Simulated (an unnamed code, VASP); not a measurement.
# One calculation of LiTaO2, two programs

```
Li Ta O
1.0
     1.53558    0.88657    5.55321
    -1.53558    0.88657    5.55321
     0.00000   -1.77314    5.55321
Li Ta O
1 1 2
Direct
  0.00000 0.00000 0.00000
  0.50000 0.50000 0.50000
  0.23290 0.23290 0.23290
  0.76710 0.76710 0.76710
```

Change from the starting cell: species swapped into the RbPrS2 type (R-3m, No. 166).

Alike in both runs: task single point; functional PBE; k mesh 6 × 6 × 6; occupations gaussian, width 0.1 eV; collinear spin.

|  | VASP | unnamed code |
| --- | --- | --- |
| version | VASP 6.6.1 | unnamed code |
| potentials or method | VASP PAW PBE potentials, release 64 (Li_sv, Ta_pv, O) | scalar-relativistic, plane waves, PAW |
| plane-wave cutoff (eV) | 520 | 420 |
| valence electrons in the cell | 26 | 28 |

|  | VASP | unnamed code | unnamed code less VASP |
| --- | --- | --- | --- |
| gap on the k mesh at the Fermi level (eV) | none | none | - |
| rms of the force components (eV/Å) | 1.420 | 1.396 | -0.0246 |
| net moment per atom (μB) | 0.00 | 0.00 | 0.000 |

Atom by atom the forces differ by 0.025 eV/Å (rms over components). A gap of «none» marks a metal or a gap that the smearing closes. VASP's potentials hold 26 valence electrons a cell and the unnamed code's 28, so a difference there can come from the potentials and not from the codes. The unnamed code's warnings: seeded moment not kept.

The k mesh is coarse, so the values compare programs but aren't converged. Spin-orbit coupling is off throughout. Noted on VASP's run: the cutoff is under 1.25 times that of the potentials, so the pressure is a little rough.

Cost of the runs:

|  | VASP | unnamed code |
| --- | --- | --- |
| wall time | not given | 8.5 s |
| run on | 1 core | 1 thread |
| processor | Intel Xeon Platinum 8275CL (Skylake/Cascade Lake) | Intel Xeon Platinum 8259CL (Skylake/Cascade Lake) |
| launch command | `mpirun -np 1 vasp_std > vasp.out` | `dft run input.yaml --threads 1 --pin off --max-ram 2560MiB --backend cpu --events-out ev --progress --plain --runs-dir out` |

Each time is that of a single run on a shared host, so it is rough. A run may also have computed things that aren't shown. The unnamed code was a development build. These times show the scale of the cost.
